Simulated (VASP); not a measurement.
# MgF2 (Pa-3) in VASP: further runs

The runs below take MgF2 through single point, with PBE.

Everything below comes from runs of VASP 6.6.1. Logs are shortened: lines on timing, memory, paths and dates and some standing lists are left out, and cuts for length are marked.

## Step 1: The cell of the first run

The structure is cubic, space group Pa-3 (No. 205). The conventional cell has a = 5.014 Å, b = 5.014 Å, c = 5.014 Å, α = 90.00°, β = 90.00°, γ = 90.00°. Within 2.7 Å of Mg (site symmetry -3) lie 6 F at 2.05 Å. Within 2.8 Å of F (site symmetry 3) lie 3 Mg at 2.05 Å and 7 F at 2.66 to 2.78 Å.

## Step 2: Single point, PBE

Input file INCAR:

```
SYSTEM = MgF2
PREC = Accurate ; ENCUT = 600
EDIFF = 1E-6 ; ISMEAR = 0
SIGMA = 0.1 ; LREAL = .False.
LASPH = .True. ; NELM = 120
ALGO = Normal ; ISIF = 2
LWAVE = .False. ; LCHARG = .False.
GGA = PE ; NBANDS = 44
GGA_COMPAT = .False.
```

Input file KPOINTS:

```
regular mesh
0
Gamma
  4 4 4
  0 0 0
```

Input file POSCAR:

```
MgF2
1.0
    5.0139241890      0.0000000000      0.0000000000
    0.0000000000      5.0139241890      0.0000000000
    0.0000000000      0.0000000000      5.0139241890
Mg F
4 8
Direct
    0.0000000000      0.0000000000      0.0000000000
    0.5000000000      0.0000000000      0.5000000000
    0.5000000000      0.5000000000      0.0000000000
    0.0000000000      0.5000000000      0.5000000000
    0.3398940807      0.3398940807      0.3398940807
    0.1601059193      0.6601059193      0.8398940807
    0.8398940807      0.1601059193      0.6601059193
    0.6601059193      0.8398940807      0.1601059193
    0.6601059193      0.6601059193      0.6601059193
    0.8398940807      0.3398940807      0.1601059193
    0.1601059193      0.8398940807      0.3398940807
    0.3398940807      0.1601059193      0.8398940807
```

Potentials or basis: VASP PAW PBE potentials, release 64 (Mg, F).

Launch:

```
cat potpaw_PBE.64/Mg/POTCAR potpaw_PBE.64/F/POTCAR > POTCAR
mpirun -np 1 vasp_std > vasp.out
```

OUTCAR:

```text
SYSTEM = MgF2
   PREC = Accurate
   ENCUT = 600
   EDIFF = 1E-6
   ISMEAR = 0
   LREAL = .False.
   LASPH = .True.
   NELM = 120
   ISIF = 2
   GGA = PE

 ion  position               nearest neighbor table
   1  0.000  0.000  0.000-   6 2.05   7 2.05   8 2.05  10 2.05  11 2.05  12 2.05   2 3.55   3 3.55
                             4 3.55   2 3.55   4 3.55   3 3.55   4 3.55   4 3.55   2 3.55   3 3.55
   2  0.500  0.000  0.500-   5 2.05   7 2.05   8 2.05   9 2.05  11 2.05  12 2.05   1 3.55   3 3.55
                             4 3.55   1 3.55   3 3.55   3 3.55   4 3.55   3 3.55   1 3.55   4 3.55
   3  0.500  0.500  0.000-   5 2.05   6 2.05   8 2.05   9 2.05  10 2.05  12 2.05   1 3.55   2 3.55
                             4 3.55   2 3.55   4 3.55   1 3.55   2 3.55   2 3.55   1 3.55   4 3.55
   4  0.000  0.500  0.500-   5 2.05   6 2.05   7 2.05   9 2.05  10 2.05  11 2.05   1 3.55   2 3.55
                             3 3.55   1 3.55   3 3.55   1 3.55   2 3.55   1 3.55   2 3.55   3 3.55
   5  0.340  0.340  0.340-   2 2.05   3 2.05   4 2.05
   6  0.160  0.660  0.840-   1 2.05   3 2.05   4 2.05
   7  0.840  0.160  0.660-   1 2.05   2 2.05   4 2.05
   8  0.660  0.840  0.160-   1 2.05   2 2.05   3 2.05
   9  0.660  0.660  0.660-   2 2.05   3 2.05   4 2.05
  10  0.840  0.340  0.160-   1 2.05   3 2.05   4 2.05
  11  0.160  0.840  0.340-   1 2.05   2 2.05   4 2.05
  12  0.340  0.160  0.840-   1 2.05   2 2.05   3 2.05

  LATTYP: Found a simple cubic cell.
 ALAT       =     5.0139241890

  Lattice vectors:

 A1 = (   5.0139241890,   0.0000000000,   0.0000000000)
 A2 = (   0.0000000000,   5.0139241890,   0.0000000000)
 A3 = (   0.0000000000,   0.0000000000,   5.0139241890)

Analysis of symmetry for initial positions (statically):
=====================================================================
 Subroutine PRICEL returns:
 Original cell was already a primitive cell.

 Routine SETGRP: Setting up the symmetry group for a
 simple cubic supercell.

 Subroutine GETGRP returns: Found 24 space group operations
 (whereof  6 operations were pure point group operations)
 out of a pool of 48 trial point group operations.

The static configuration has the point symmetry S_6 .
 The point group associated with its full space group is T_h .

Analysis of symmetry for dynamics (positions and initial velocities):
=====================================================================
 Subroutine PRICEL returns:
 Original cell was already a primitive cell.

[... 126 lines left out ...]
   NUPDOWN=      -1.0000    fix difference up-down
   EMIN   =  10.00;   EMAX   =-10.00  energy-range for DOS
   EFERMI =   0.00;   METHOD = LEGACY
   ISMEAR =     0;   SIGMA  =   0.10  broadening in eV -4-tet -1-fermi 0-gaus
   EFERMI_NEDOS =   21; number of points for ismear=-14 and -15
   IALGO  =     38    algorithm
   IMIX   =      4    mixing-type and parameters
     AMIX     =   0.40;   BMIX     =  1.00
     AMIX_MAG =   1.60;   BMIX_MAG =  1.00
  volume/ion in A,a.u.               =      10.50        70.88
  Fermi-wavevector in a.u.,A,eV,Ry     =   1.306042  2.468061 23.208070  1.705745
  Thomas-Fermi vector in A             =   2.436870
   LORBIT       =      0    0 simple, 1 ext, 2 COOP (PROOUT), +10 PAW based schemes
   GGA     = PE    functional components
   LHFCALC =     F    Hartree Fock is set to
   AEXX    =    0.0000 exact exchange contribution
   IVDW    =     0    specifies the selected vdW correction
   LEPSILON=     F    determine dielectric tensor
   LRPA    =     F    only Hartree local field effects (RPA)
 non-spin polarized calculation
 Gauss-broadening in eV      SIGMA  =   0.10
  energy-cutoff  :      600.00
  volume of cell :      126.05
 maximum number of plane-waves:      4224
   NGX = 21   NGY = 21   NGZ = 21

 number of electron      64.0000026 magnetization

 Free energy of the ion-electron system (eV)
  ---------------------------------------------------
  ext. energy  EPLUGINS =         0.00000000
  ---------------------------------------------------
  free energy    TOTEN  =       -62.28888221 eV

  energy without entropy =      -62.28888221  energy(sigma->0) =      -62.28888221

 E-fermi :  -0.2567     XC(G=0): -10.0198

 val. band max:       -0.7323876627   @ k =   0.0000   0.0000   0.0000
 cond. band min:       5.9491925740   @ k =   0.0000   0.0000   0.0000
 fundamental gap:      6.6815802367
 Fermi energy:        -0.2566928668

 k-point     1 :       0.0000    0.0000    0.0000
  band No.  band energies     occupation
      1     -21.4431      2.00000
      2     -20.7272      2.00000
      3     -20.7272      2.00000
      4     -20.7272      2.00000
      5     -20.5286      2.00000
      6     -20.5286      2.00000
[... 506 lines left out ...]
     43      15.0289      0.00000
     44      15.0289      0.00000

------------------------ aborting loop because EDIFF is reached ----------------------------------------

  FORCE on cell =-STRESS in cart. coord.  units (eV):
  Direction    XX          YY          ZZ          XY          YZ          ZX
  --------------------------------------------------------------------------------------
  -------------------------------------------------------------------------------------
  Total       -0.8398511     -0.8398511     -0.8398511     -0.0000000      0.0000000     -0.0000000
  in kB      -10.6752879    -10.6752879    -10.6752879     -0.0000000      0.0000000     -0.0000000
  external PRESSURE =     -10.6752879 kB  Pullay stress =       0.0000000 kB

 VOLUME and BASIS-vectors are now :
 -----------------------------------------------------------------------------
  energy-cutoff  :      600.00
  volume of cell :      126.05
      direct lattice vectors                 reciprocal lattice vectors
     5.013924189  0.000000000  0.000000000     0.199444579  0.000000000  0.000000000
     0.000000000  5.013924189  0.000000000     0.000000000  0.199444579  0.000000000
     0.000000000  0.000000000  5.013924189     0.000000000  0.000000000  0.199444579

 POSITION                                       TOTAL-FORCE (eV/Angst)
 -----------------------------------------------------------------------------------
      0.00000      0.00000      0.00000         0.000000     -0.000000      0.000000
      2.50696      0.00000      2.50696         0.000000     -0.000000      0.000000
      2.50696      2.50696      0.00000         0.000000     -0.000000      0.000000
      0.00000      2.50696      2.50696         0.000000     -0.000000      0.000000
      1.70420      1.70420      1.70420        -0.002008     -0.002008     -0.002008
      0.80276      3.30972      4.21117         0.002008      0.002008     -0.002008
      4.21117      0.80276      3.30972        -0.002008      0.002008      0.002008
      3.30972      4.21117      0.80276         0.002008     -0.002008      0.002008
      3.30972      3.30972      3.30972         0.002008      0.002008      0.002008
      4.21117      1.70420      0.80276        -0.002008     -0.002008      0.002008
      0.80276      4.21117      1.70420         0.002008     -0.002008     -0.002008
      1.70420      0.80276      4.21117        -0.002008      0.002008     -0.002008
 -----------------------------------------------------------------------------------
    total drift:                                0.000000     -0.000000     -0.000000

  FREE ENERGIE OF THE ION-ELECTRON SYSTEM (eV)
  ---------------------------------------------------
  free  energy   TOTEN  =       -62.2888822064 eV

  energy  without entropy=      -62.2888822064  energy(sigma->0) =      -62.28888221
```

OSZICAR:

```text
N       E                     dE             d eps       ncg     rms          rms(c)
DAV:   1     0.436771801819E+03    0.43677E+03   -0.38508E+04  1000   0.155E+03
DAV:   2    -0.448498993626E+02   -0.48162E+03   -0.47098E+03  1196   0.345E+02
DAV:   3    -0.673454004103E+02   -0.22496E+02   -0.22427E+02  1216   0.739E+01
DAV:   4    -0.674988376346E+02   -0.15344E+00   -0.15337E+00  1120   0.693E+00
DAV:   5    -0.674996575613E+02   -0.81993E-03   -0.81983E-03  1120   0.511E-01    0.141E+01
DAV:   6    -0.622348696830E+02    0.52648E+01   -0.19002E+01  1120   0.231E+01    0.428E+00
DAV:   7    -0.622475043278E+02   -0.12635E-01   -0.23542E-01  1036   0.240E+00    0.272E+00
DAV:   8    -0.622877138577E+02   -0.40210E-01   -0.13216E-01  1056   0.271E+00    0.303E-01
DAV:   9    -0.622883214593E+02   -0.60760E-03   -0.67324E-03  1160   0.426E-01    0.114E-01
DAV:  10    -0.622888808045E+02   -0.55935E-03   -0.56824E-04  1052   0.149E-01    0.222E-02
DAV:  11    -0.622888813201E+02   -0.51564E-06   -0.50767E-05  1144   0.403E-02    0.672E-03
DAV:  12    -0.622888822064E+02   -0.88626E-06   -0.87923E-06  1080   0.166E-02
   1 F= -.62288882E+02 E0= -.62288882E+02  d E =-.562647E-12
```

It took 1.7 min on 1 thread of Intel Xeon 8259CL, shared host; peak memory 0.26 GiB.

Results:

```yaml
Free_energy: -62.2889 eV
Pressure: -1.1 GPa
Largest_force: 0.003 eV/Å
Band_gap_on_the_k_mesh: 6.68 eV
```

Forces in eV/Å, atoms in the order of the input:
```
Mg   0.000  0.000  0.000
Mg   0.000  0.000  0.000
Mg   0.000  0.000  0.000
Mg   0.000  0.000  0.000
F   -0.002 -0.002 -0.002
F    0.002  0.002 -0.002
F   -0.002  0.002  0.002
F    0.002 -0.002  0.002
F    0.002  0.002  0.002
F   -0.002 -0.002  0.002
F    0.002 -0.002 -0.002
F   -0.002  0.002 -0.002
```

Levels at points of the mesh, in eV from the valence-band top:
| k point | band 28 | band 29 | band 30 | band 31 | band 32 | band 33 | band 34 | band 35 | band 36 | band 37 |
| --- | --- | --- | --- | --- | --- | --- | --- | --- | --- | --- |
| (0.00, 0.00, 0.00) | -0.81 | -0.25 | 0.00 | 0.00 | 0.00 | 6.68 | 12.36 | 12.36 | 12.36 | 13.10 |
| (0.50, 0.00, 0.00) | -0.65 | -0.28 | -0.28 | -0.06 | -0.06 | 8.92 | 8.92 | 12.64 | 12.64 | 13.41 |
| (0.50, 0.50, 0.00) | -0.83 | -0.26 | -0.26 | -0.26 | -0.26 | 10.47 | 10.47 | 10.47 | 10.47 | 13.37 |
| (0.50, 0.50, 0.50) | -0.90 | -0.47 | -0.47 | -0.47 | -0.47 | 11.59 | 11.59 | 11.59 | 11.59 | 11.69 |

A hybrid or GW would open this gap; PBE tends to underestimate it.

## Step 3: Single point, PBE

Input file INCAR:

```
PREC     = Accurate       # precision mode
ENCUT    = 600            # plane-wave cutoff, eV
EDIFF    = 1E-6           # SCF threshold, eV
ISMEAR   = 0              # smearing method
SIGMA    = 0.02           # smearing width, eV
LREAL    = False          # projectors in reciprocal space
LASPH    = True           # aspherical terms in the spheres
NELM     = 120            # most SCF steps
ALGO     = Normal         # electronic algorithm
ISIF     = 2              # what is computed and relaxed
LWAVE    = False          # write WAVECAR
LCHARG   = True           # write CHGCAR
GGA      = PE             # functional
LELF     = True           # ELF
LVHAR    = True         
NBANDS   = 44             # bands
GGA_COMPAT= False
```

Input file KPOINTS:

```
Automatic mesh
0
Gamma
  6 6 6
```

POSCAR is that of step 2.

Potentials or basis: VASP PAW PBE potentials, release 64 (Mg, F).

Launch:

```
cat potpaw_PBE.64/Mg/POTCAR potpaw_PBE.64/F/POTCAR > POTCAR
mpirun -np 1 vasp_std > vasp.out
```

It took 3.8 min on 1 thread of Intel Xeon 8259CL, shared host; peak memory 0.31 GiB.

It converged, with:

* Free energy: -62.2888 eV
* Pressure: -1.1 GPa
* Largest force: 0.003 eV/Å
* Band gap on the k mesh: 6.68 eV

Forces on the atoms (eV/Å):
```
Mg   0.000  0.000  0.000
Mg   0.000  0.000  0.000
Mg   0.000  0.000  0.000
Mg   0.000  0.000  0.000
F   -0.002 -0.002 -0.002
F    0.002  0.002 -0.002
F   -0.002  0.002  0.002
F    0.002 -0.002  0.002
F    0.002  0.002  0.002
F   -0.002 -0.002  0.002
F    0.002 -0.002 -0.002
F   -0.002  0.002 -0.002
```

Levels at points of the mesh, in eV from the valence-band top:
```csv
k point,band 30,band 31,band 32,band 33,band 34,band 35
"(0.00, 0.00, 0.00)",0.00,0.00,0.00,6.68,12.36,12.36
"(0.50, 0.00, 0.00)",-0.28,-0.06,-0.06,8.92,8.92,12.64
"(0.50, 0.50, 0.00)",-0.26,-0.26,-0.26,10.47,10.47,10.47
"(0.50, 0.50, 0.50)",-0.47,-0.47,-0.47,11.59,11.59,11.59
```
